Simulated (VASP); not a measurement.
Ba: single point with r2SCAN

Crystal: Ba.

```
CELL_PARAMETERS angstrom
-2.53675 2.53675 2.53675
2.53675 -2.53675 2.53675
2.53675 2.53675 -2.53675
ATOMIC_POSITIONS crystal
Ba 0.00000 0.00000 0.00000
```

```yaml
Program: VASP 6.6.1
Task: single point
Functional: r2SCAN
Potentials_or_basis: VASP PAW PBE potentials, release 64 (Ba_sv)
Cutoff: 520 eV
k_mesh: 12 × 12 × 12
Occupations: gaussian, width 0.05 eV
Spin: no spin polarisation
Dipole_correction: no
Further_INCAR_settings: ALGO = Normal; EDIFF = 1e-06; NBANDS = 11
```

```json
{"Pressure": "0.0 GPa", "Band gap on the k mesh": "zero (bands 5 and 6 overlap by 1.11 eV)"}
```

Levels at points of the mesh, in eV from the Fermi level:
```
           k point  band 3  band 4  band 5  band 6  band 7  band 8
(0.00, 0.00, 0.00)  -14.51  -14.51   -2.85    2.11    2.11    2.11
(0.50, 0.00, 0.00)  -14.64  -14.51   -0.83    0.91    1.12    3.46
(0.50, 0.50, 0.50)  -14.80  -14.80   -0.55   -0.55    4.54    4.54
```

Wall time 2.3 min on 1 thread of Intel Xeon 8481C (shared host), peak memory 0.24 GiB.

Caveat: the PAW data sets were made with another functional, which shifts forces and pressure a little; spin-orbit coupling is left out, which moves the levels of the heavy elements.
